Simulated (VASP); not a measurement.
# CdS (P6_3mc) in VASP: a series of runs

Runs on CdS. Level: r2SCAN+rVV10. Tasks: single point.

Program: VASP 6.6.1. These are calculated values, not measurements. Logs are shortened: lines on timing, memory, paths and dates and some standing lists are left out, and cuts for length are marked.

**1. The cell of the first run**

The structure is hexagonal, space group P6_3mc (No. 186). Conventional cell: a = 4.169 Å, b = 4.169 Å, c = 6.780 Å, α = 90.00°, β = 90.00°, γ = 120.00°. Cd (site symmetry 3m) has 4 S at 2.55 Å within 3.4 Å. S (site symmetry 3m) has 4 Cd at 2.55 Å within 3.4 Å.

**2. Single point, r2SCAN+rVV10**

File POSCAR:

```
CdS
1.0
    4.1688381000      0.0000000000      0.0000000000
   -2.0844190500      3.6103197000      0.0000000000
    0.0000000000      0.0000000000      6.7796174100
Cd S
2 2
Direct
    0.6666666700      0.3333333300      0.5002243700
    0.3333333300      0.6666666700      0.0002243700
    0.6666666700      0.3333333300      0.8767756300
    0.3333333300      0.6666666700      0.3767756300
```

File INCAR.step1:

```
SYSTEM = CdS
PREC = Accurate
ENCUT = 550
ISMEAR = 0
SIGMA = 0.1
LREAL = .FALSE.
LASPH = .TRUE.
NELM = 120
NBANDS = 26
GGA = PE
ALGO = Normal
EDIFF = 1E-5
LWAVE = .TRUE.
LCHARG = .FALSE.
GGA_COMPAT = .FALSE.
```

File INCAR.step2:

```
SYSTEM = CdS
PREC = Accurate
ENCUT = 550
EDIFF = 1E-6
ISMEAR = 0
SIGMA = 0.1
LREAL = .FALSE.
LASPH = .TRUE.
NELM = 120
ALGO = Normal
ISIF = 2
LWAVE = .FALSE.
LCHARG = .TRUE.
METAGGA = R2SCAN
LMIXTAU = .TRUE.
LUSE_VDW = .TRUE.
IVDW_NL = 2
BPARAM = 11.95
CPARAM = 0.0093
LELF = .TRUE.
LVHAR = .TRUE.
NBANDS = 26
ISTART = 1
GGA_COMPAT = .FALSE.
```

File KPOINTS:

```
regular mesh
0
G
  6 6 4
  0 0 0
```

Potentials or basis: VASP PAW PBE potentials, release 64 (Cd, S).

On the command line:

```bash
$ cat potpaw_PBE.64/Cd/POTCAR potpaw_PBE.64/S/POTCAR > POTCAR
$ cp INCAR.step1 INCAR
$ mpirun -np 1 vasp_std > vasp.out
$ cp INCAR.step2 INCAR
$ mpirun -np 1 vasp_std > vasp.out
```

OUTCAR:

```text
SYSTEM = CdS
   PREC = Accurate
   ENCUT = 550
   EDIFF = 1E-6
   ISMEAR = 0
   LREAL = .FALSE.
   LASPH = .TRUE.
   NELM = 120
   ISIF = 2
   METAGGA = R2SCAN
   IVDW_NL = 2
   BPARAM = 11.95
   ISTART = 1

 ion  position               nearest neighbor table
   1  0.667  0.333  0.500-   4 2.55   4 2.55   4 2.55   3 2.55
   2  0.333  0.667  0.000-   3 2.55   3 2.55   3 2.55   4 2.55
   3  0.667  0.333  0.877-   2 2.55   2 2.55   2 2.55   1 2.55
   4  0.333  0.667  0.377-   1 2.55   1 2.55   1 2.55   2 2.55

  LATTYP: Found a hexagonal cell.
 ALAT       =     4.1688381000
 C/A-ratio  =     1.6262606624

  Lattice vectors:

 A1 = (   4.1688381000,   0.0000000000,   0.0000000000)
 A2 = (  -2.0844190500,   3.6103197000,   0.0000000000)
 A3 = (   0.0000000000,   0.0000000000,   6.7796174100)

Analysis of symmetry for initial positions (statically):
=====================================================================
 Subroutine PRICEL returns:
 Original cell was already a primitive cell.

 Routine SETGRP: Setting up the symmetry group for a
 hexagonal supercell.

 Subroutine GETGRP returns: Found 12 space group operations
 (whereof  6 operations were pure point group operations)
 out of a pool of 24 trial point group operations.

The static configuration has the point symmetry C_3v.
 The point group associated with its full space group is C_6v.

Analysis of symmetry for dynamics (positions and initial velocities):
=====================================================================
 Subroutine PRICEL returns:
 Original cell was already a primitive cell.

 Routine SETGRP: Setting up the symmetry group for a
 hexagonal supercell.

 Subroutine GETGRP returns: Found 12 space group operations
 (whereof  6 operations were pure point group operations)
 out of a pool of 24 trial point group operations.

The dynamic configuration has the point symmetry C_3v.
 The point group associated with its full space group is C_6v.

 Subroutine INISYM returns: Found 12 space group operations
 (whereof  6 operations are pure point group operations),
 and found     1 'primitive' translations

----------------------------------------------------------------------------------------

                                     Primitive cell

  volume of cell :     102.0389

  direct lattice vectors                    reciprocal lattice vectors
     4.168838100  0.000000000  0.000000000     0.239874991  0.138491890  0.000000000
    -2.084419050  3.610319700  0.000000000     0.000000000  0.276983781  0.000000000
     0.000000000  0.000000000  6.779617410     0.000000000  0.000000000  0.147500949

  length of vectors
     4.168838100  4.168838101  6.779617410     0.276983781  0.276983781  0.147500949

  position of ions in fractional coordinates (direct lattice)
     0.666666670  0.333333330  0.500224370
     0.333333330  0.666666670  0.000224370
     0.666666670  0.333333330  0.876775630
     0.333333330  0.666666670  0.376775630

  ion indices of the primitive-cell ions
   primitive index   ion index
                 1           1
                 2           2
                 3           3
                 4           4

----------------------------------------------------------------------------------------

 KPOINTS: regular mesh

Automatic generation of k-mesh.
 Grid dimensions read from file:
 generate k-points for:    6    6    4

 Generating k-lattice:

  Cartesian coordinates                     Fractional coordinates (reciprocal lattice)
     0.039979165  0.023081982  0.000000000     0.166666667 -0.000000000  0.000000000
     0.000000000  0.046163963  0.000000000     0.000000000  0.166666667  0.000000000
     0.000000000  0.000000000  0.036875237     0.000000000  0.000000000  0.250000000

  Length of vectors
     0.046163963  0.046163963  0.036875237

  Shift w.r.t. Gamma in fractional coordinates (k-lattice)
     0.000000000  0.000000000  0.000000000

 Subroutine IBZKPT returns following result:
 ===========================================

 Found     21 irreducible k-points:

 Following reciprocal coordinates:
            Coordinates               Weight
  0.000000  0.000000  0.000000      1.000000
  0.166667  0.000000  0.000000      6.000000
  0.333333  0.000000  0.000000      6.000000
  0.500000  0.000000  0.000000      3.000000
  0.166667  0.166667  0.000000      6.000000
  0.333333  0.166667  0.000000     12.000000
[... 13 lines left out ...]
  0.333333  0.166667  0.500000     12.000000
  0.333333  0.333333  0.500000      2.000000
   k-points           NKPTS =     21   k-points in BZ     NKDIM =     21   number of bands    NBANDS=     26
   number of dos      NEDOS =    301   number of ions     NIONS =      4
   total plane-waves  NPLWV =  55296
   dimension x,y,z NGX =    32 NGY =   32 NGZ =   54
   dimension x,y,z NGXF=    64 NGYF=   64 NGZF=  108
   ions per type =               2   2
   NGX,Y,Z   is equivalent  to a cutoff of  12.76, 12.76, 13.24 a.u.
   NGXF,Y,Z  is equivalent  to a cutoff of  25.52, 25.52, 26.48 a.u.
 SYSTEM =  CdS
   PREC   = accura    normal or accurate (medium, high low for compatibility)
   ISTART =      1    job   : 0-new  1-cont  2-samecut
   ICHARG =      0    charge: 1-file 2-atom 10-const
   ISPIN  =      1    spin polarized calculation?
   LNONCOLLINEAR =      F non collinear calculations
   LSORBIT =      F    spin-orbit coupling
   LASPH  =      T    aspherical Exc in radial PAW
   ENCUT  =  550.0 eV  40.42 Ry    6.36 a.u.   7.97  7.97 12.96*2*pi/ulx,y,z
   NELM   =    120;   NELMIN=  2; NELMDL=  0     # of ELM steps
   EDIFF  = 0.1E-05   stopping-criterion for ELM
   LREAL  =      F    real-space projection
   EDIFFG = 0.1E-04   stopping-criterion for IOM
   NSW    =      0    number of steps for IOM
   IBRION =     -1    ionic relax: 0-MD 1-quasi-New 2-CG
   NFREE  =      0    steps in history (QN), initial steepest desc. (CG)
   ISIF   =      2    stress and relaxation
   ISYM   =      2    0-nonsym 1-usesym 2-fastsym
   POTIM  = 0.5000    time-step for ionic-motion
   TEBEG  =    0.0;   TEEND  =   0.0 temperature during run
   PSTRESS=    0.0 pullay stress
   NELECT =      36.0000    total number of electrons
   NUPDOWN=      -1.0000    fix difference up-down
   EMIN   =  10.00;   EMAX   =-10.00  energy-range for DOS
   EFERMI =   0.00;   METHOD = LEGACY
   ISMEAR =     0;   SIGMA  =   0.10  broadening in eV -4-tet -1-fermi 0-gaus
   EFERMI_NEDOS =   21; number of points for ismear=-14 and -15
   IALGO  =     38    algorithm
   IMIX   =      4    mixing-type and parameters
     AMIX     =   0.40;   BMIX     =  1.00
     AMIX_MAG =   1.60;   BMIX_MAG =  1.00
  volume/ion in A,a.u.               =      25.51       172.15
  Fermi-wavevector in a.u.,A,eV,Ry     =   1.156788  2.186012 18.206746  1.338158
  Thomas-Fermi vector in A             =   2.293405
   LORBIT       =      0    0 simple, 1 ext, 2 COOP (PROOUT), +10 PAW based schemes
   METAGGA = R2SCAN    functional components
   LHFCALC =     F    Hartree Fock is set to
   AEXX    =    0.0000 exact exchange contribution
   IVDW_NL    =     2    kernel type
   BPARAM     =11.9500
   IVDW    =     0    specifies the selected vdW correction
   LEPSILON=     F    determine dielectric tensor
   LRPA    =     F    only Hartree local field effects (RPA)
 non-spin polarized calculation
 Gauss-broadening in eV      SIGMA  =   0.10
  energy-cutoff  :      550.00
  volume of cell :      102.04
 maximum number of plane-waves:      3012
 NGX is ok and might be reduce to    32

 number of electron      36.0000004 magnetization

 Free energy of the ion-electron system (eV)
  ---------------------------------------------------
  ext. energy  EPLUGINS =         0.00000000
  ---------------------------------------------------
  free energy    TOTEN  =       -58.24261481 eV

  energy without entropy =      -58.24261481  energy(sigma->0) =      -58.24261481

 E-fermi :   1.2281     XC(G=0):  -9.6668

 val. band max:        0.7988253678   @ k =   0.0000   0.0000   0.0000
 cond. band min:       2.3539973463   @ k =   0.0000   0.0000   0.0000
 fundamental gap:      1.5551719785
 Fermi energy:         1.2280500198

 k-point     1 :       0.0000    0.0000    0.0000
  band No.  band energies     occupation
      1     -11.9146      2.00000
      2     -11.5002      2.00000
      3      -7.0387      2.00000
      4      -7.0315      2.00000
      5      -7.0315      2.00000
      6      -6.9455      2.00000
[... 18 lines left out ...]
     25       8.8947      0.00000
     26       8.8947      0.00000

 k-point     2 :       0.1667    0.0000    0.0000
  band No.  band energies     occupation
      1     -11.8234      2.00000
      2     -11.4611      2.00000
      3      -7.0076      2.00000
      4      -6.9943      2.00000
      5      -6.9558      2.00000
      6      -6.8971      2.00000
[... 18 lines left out ...]
     25       8.7786      0.00000
     26       9.4763      0.00000

 k-point     3 :       0.3333    0.0000    0.0000
  band No.  band energies     occupation
      1     -11.6266      2.00000
      2     -11.3956      2.00000
      3      -6.9530      2.00000
      4      -6.9361      2.00000
      5      -6.8089      2.00000
      6      -6.7864      2.00000
[... 18 lines left out ...]
     25       9.4761      0.00000
     26      10.1796      0.00000

 k-point     4 :       0.5000    0.0000    0.0000
  band No.  band energies     occupation
      1     -11.5101      2.00000
      2     -11.3805      2.00000
      3      -6.9359      2.00000
      4      -6.9174      2.00000
      5      -6.7362      2.00000
      6      -6.7231      2.00000
[... 18 lines left out ...]
     25       9.5876      0.00000
     26      11.4546      0.00000
[... 409 lines left out ...]
      1     -11.5364      2.00000
      2     -11.5364      2.00000
      3      -6.9061      2.00000
      4      -6.9061      2.00000
      5      -6.8790      2.00000
      6      -6.8790      2.00000
[... 18 lines left out ...]
     25       9.2624      0.00000
     26       9.2624      0.00000

 k-point    20 :       0.3333    0.1667    0.5000
  band No.  band energies     occupation
      1     -11.4367      2.00000
      2     -11.4367      2.00000
      3      -6.8759      2.00000
      4      -6.8759      2.00000
      5      -6.8310      2.00000
      6      -6.8310      2.00000
[... 18 lines left out ...]
     25       9.7225      0.00000
     26       9.7225      0.00000

 k-point    21 :       0.3333    0.3333    0.5000
  band No.  band energies     occupation
      1     -11.4046      2.00000
      2     -11.4046      2.00000
      3      -6.8461      2.00000
      4      -6.8461      2.00000
      5      -6.8297      2.00000
      6      -6.8297      2.00000
[... 18 lines left out ...]
     25      10.4867      0.00000
     26      10.4867      0.00000

------------------------ aborting loop because EDIFF is reached ----------------------------------------

  FORCE on cell =-STRESS in cart. coord.  units (eV):
  Direction    XX          YY          ZZ          XY          YZ          ZX
  --------------------------------------------------------------------------------------
  -------------------------------------------------------------------------------------
  Total       -0.4791952     -0.4791952     -0.4787322      0.0000000     -0.0000000      0.0000000
  in kB       -7.5241451     -7.5241451     -7.5168751      0.0000000     -0.0000000      0.0000000
  external PRESSURE =      -7.5217218 kB  Pullay stress =       0.0000000 kB

 VOLUME and BASIS-vectors are now :
 -----------------------------------------------------------------------------
  energy-cutoff  :      550.00
  volume of cell :      102.04
      direct lattice vectors                 reciprocal lattice vectors
     4.168838100  0.000000000  0.000000000     0.239874991  0.138491890  0.000000000
    -2.084419050  3.610319700  0.000000000     0.000000000  0.276983781  0.000000000
     0.000000000  0.000000000  6.779617410     0.000000000  0.000000000  0.147500949

 POSITION                                       TOTAL-FORCE (eV/Angst)
 -----------------------------------------------------------------------------------
      2.08442      1.20344      3.39133        -0.000000      0.000000     -0.003541
     -0.00000      2.40688      0.00152         0.000000      0.000000     -0.003541
      2.08442      1.20344      5.94420         0.000000     -0.000000      0.003541
     -0.00000      2.40688      2.55439        -0.000000      0.000000      0.003541
 -----------------------------------------------------------------------------------
    total drift:                               -0.000015      0.000008      0.004166

  FREE ENERGIE OF THE ION-ELECTRON SYSTEM (eV)
  ---------------------------------------------------
  free  energy   TOTEN  =       -58.2426148117 eV

  energy  without entropy=      -58.2426148117  energy(sigma->0) =      -58.24261481
```

Wall time 4 min (1 thread of Intel Xeon (Emerald Rapids), shared host); peak memory 0.47 GiB.

Results:

* Free energy: -58.2426 eV
* Pressure: -0.8 GPa
* Largest force: 0.004 eV/Å
* Band gap on the k mesh: 1.56 eV

Forces on the atoms (eV/Å):
```
Cd   0.000  0.000 -0.004
Cd   0.000  0.000 -0.004
S    0.000  0.000  0.004
S    0.000  0.000  0.004
```

Caveat: the PAW data sets were made with another functional, which shifts forces and pressure a little.

**3. Single point, r2SCAN+rVV10**

This run uses another cell than the first one, of 25.06 Å³/atom.

File POSCAR:

```
CdS
1.0
    4.1447607003      0.0000000000      0.0000000000
   -2.0723803502      3.5894680591      0.0000000000
    0.0000000000      0.0000000000      6.7380472289
Cd S
2 2
Direct
    0.6666666667      0.3333333333      0.5001275552
    0.3333333333      0.6666666667      0.0001275552
    0.6666666667      0.3333333333      0.8768724448
    0.3333333333      0.6666666667      0.3768724448
```

File INCAR.step1:

```
PREC = Accurate ; ENCUT = 550
ISMEAR = 0 ; SIGMA = 0.02
LREAL = False ; LASPH = True
NELM = 120 ; NBANDS = 26
GGA = PE ; ALGO = Normal
EDIFF = 1E-5 ; LWAVE = True
LCHARG = False ; GGA_COMPAT = False
```

File INCAR.step2:

```
PREC = Accurate ; ENCUT = 550
EDIFF = 1E-6 ; ISMEAR = 0
SIGMA = 0.02 ; LREAL = False
LASPH = True ; NELM = 120
ALGO = Normal ; ISIF = 2
LWAVE = False ; LCHARG = False
METAGGA = R2SCAN ; LMIXTAU = True
LUSE_VDW = True ; IVDW_NL = 2
BPARAM = 11.95 ; CPARAM = 0.0093
NBANDS = 26 ; ISTART = 1
GGA_COMPAT = False
```

File KPOINTS:

```
Automatic mesh
0
Gamma
  9 9 4
```

Potentials or basis: VASP PAW PBE potentials, release 64 (Cd, S).

On the command line:

```bash
$ cat potpaw_PBE.64/Cd/POTCAR potpaw_PBE.64/S/POTCAR > POTCAR
$ cp INCAR.step1 INCAR
$ mpirun -np 1 vasp_std > vasp.out
$ cp INCAR.step2 INCAR
$ mpirun -np 1 vasp_std > vasp.out
```

OUTCAR:

```text
PREC = Accurate
   ENCUT = 550
   EDIFF = 1E-6
   ISMEAR = 0
   LREAL = False
   LASPH = True
   NELM = 120
   ISIF = 2
   METAGGA = R2SCAN
   IVDW_NL = 2
   BPARAM = 11.95
   ISTART = 1

 ion  position               nearest neighbor table
   1  0.667  0.333  0.500-   4 2.53   4 2.53   4 2.53   3 2.54
   2  0.333  0.667  0.000-   3 2.53   3 2.53   3 2.53   4 2.54
   3  0.667  0.333  0.877-   2 2.53   2 2.53   2 2.53   1 2.54
   4  0.333  0.667  0.377-   1 2.53   1 2.53   1 2.53   2 2.54

  LATTYP: Found a hexagonal cell.
 ALAT       =     4.1447607003
 C/A-ratio  =     1.6256782276

  Lattice vectors:

 A1 = (   4.1447607003,   0.0000000000,   0.0000000000)
 A2 = (  -2.0723803502,   3.5894680591,   0.0000000000)
 A3 = (   0.0000000000,   0.0000000000,   6.7380472289)

Analysis of symmetry for initial positions (statically):
=====================================================================
 Subroutine PRICEL returns:
 Original cell was already a primitive cell.

 Routine SETGRP: Setting up the symmetry group for a
 hexagonal supercell.
[... 173 lines left out ...]

  energy without entropy =      -58.24627724  energy(sigma->0) =      -58.24627724

 E-fermi :   1.0881     XC(G=0):  -9.7536

 val. band max:        0.9466338938   @ k =   0.0000   0.0000   0.0000
 cond. band min:       2.5470607139   @ k =   0.0000   0.0000   0.0000
 fundamental gap:      1.6004268201
 Fermi energy:         1.0880992270

 k-point     1 :       0.0000    0.0000    0.0000
  band No.  band energies     occupation
      1     -11.8758      2.00000
      2     -11.4448      2.00000
      3      -6.9487      2.00000
      4      -6.9426      2.00000
      5      -6.9426      2.00000
      6      -6.8526      2.00000
[... 685 lines left out ...]
     25      10.6466      0.00000
     26      11.0564      0.00000

 [... further k-points ...]

------------------------ aborting loop because EDIFF is reached ----------------------------------------

  FORCE on cell =-STRESS in cart. coord.  units (eV):
  Direction    XX          YY          ZZ          XY          YZ          ZX
  --------------------------------------------------------------------------------------
  -------------------------------------------------------------------------------------
  Total        0.2121844      0.2121844      0.2188171     -0.0000000      0.0000000      0.0000000
  in kB        3.3912553      3.3912553      3.4972625     -0.0000000      0.0000000      0.0000000
  external PRESSURE =       3.4265910 kB  Pullay stress =       0.0000000 kB

 VOLUME and BASIS-vectors are now :
 -----------------------------------------------------------------------------
  energy-cutoff  :      550.00
  volume of cell :      100.25
      direct lattice vectors                 reciprocal lattice vectors
     4.144760700  0.000000000  0.000000000     0.241268452  0.139296406  0.000000000
    -2.072380350  3.589468059  0.000000000     0.000000000  0.278592812  0.000000000
     0.000000000  0.000000000  6.738047229     0.000000000  0.000000000  0.148410951

 POSITION                                       TOTAL-FORCE (eV/Angst)
 -----------------------------------------------------------------------------------
      2.07238      1.19649      3.36988        -0.000000      0.000000      0.000180
     -0.00000      2.39298      0.00086         0.000000     -0.000000      0.000180
      2.07238      1.19649      5.90841        -0.000000      0.000000     -0.000180
     -0.00000      2.39298      2.53938         0.000000     -0.000000     -0.000180
 -----------------------------------------------------------------------------------
    total drift:                               -0.000000     -0.000000      0.003856

  FREE ENERGIE OF THE ION-ELECTRON SYSTEM (eV)
  ---------------------------------------------------
  free  energy   TOTEN  =       -58.2462772402 eV

  energy  without entropy=      -58.2462772402  energy(sigma->0) =      -58.24627724
```

Run time: 5.1 min. Hardware: 1 thread of Intel Xeon (Emerald Rapids), shared host; peak memory 0.5 GiB.

What came out:

```
Free energy            : -58.2463 eV
Pressure               : 0.3 GPa
Band gap on the k mesh : 1.60 eV
```

Caveat: the PAW data sets were made with another functional, which shifts forces and pressure a little.
